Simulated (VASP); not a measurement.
Set up this calculation in VASP 6.6.1, as the native input.

```yaml
Task: single point
Functional: BLYP
Potentials_or_basis: VASP PAW PBE potentials, release 64 (I)
Cutoff: 520 eV
k_mesh: 1 × 1 × 1
Occupations: fermi-dirac, width 0.01 eV
Spin: no spin polarisation
Dipole_correction: no
Further_INCAR_settings: ALGO = Normal; EDIFF = 1e-07; NBANDS = 14
```

The structure of I2 lies in POSCAR:

```
I
1.0
   12.0000000000      0.0000000000      0.0000000000
    0.0000000000     12.3000000000      0.0000000000
    0.0000000000      0.0000000000     12.6000000000
I
2
Direct
    0.5000000000      0.5000000000      0.3916964475
    0.5000000000      0.5000000000      0.6083035525
```

One way to write it, as run:

INCAR

```
AGGAC    = 1.0          
AGGAX    = 1.0          
ALDAC    = 0.0          
ALDAX    = 1.0          
ALGO     = Normal         # electronic algorithm
EDIFF    = 1E-7           # SCF threshold, eV
ENCUT    = 520            # plane-wave cutoff, eV
GGA      = B5             # functional
ISIF     = 2              # what is computed and relaxed
ISMEAR   = -1             # smearing method
LASPH    = T              # aspherical terms in the spheres
LCHARG   = T              # write CHGCAR
LELF     = T              # ELF
LREAL    = F              # projectors in reciprocal space
LVHAR    = T            
LWAVE    = F              # write WAVECAR
NBANDS   = 14             # bands
NELM     = 100            # most SCF steps
PREC     = Accurate       # precision mode
SIGMA    = 0.01           # smearing width, eV
```

KPOINTS

```
k-points
0
Gamma
  1 1 1
```

Potentials or basis: VASP PAW PBE potentials, release 64 (I).

Command:

```console
$ cat potpaw_PBE.64/I/POTCAR > POTCAR
$ mpirun -np 1 vasp_gam > vasp.out
```

Results of the run:

| Item | Value |
| --- | --- |
| Largest force | 0.016 eV/Å |
| Gap between the frontier levels | 1.63 eV |

Caveat: the PAW data sets were made with another functional, which shifts forces and pressure a little; spin-orbit coupling is left out, which moves the levels of the heavy elements.

Run time: 7.7 min on 1 thread of AMD EPYC 7R13 Processor (Zen 3), with other jobs on the host, peak memory 1.2 GiB.
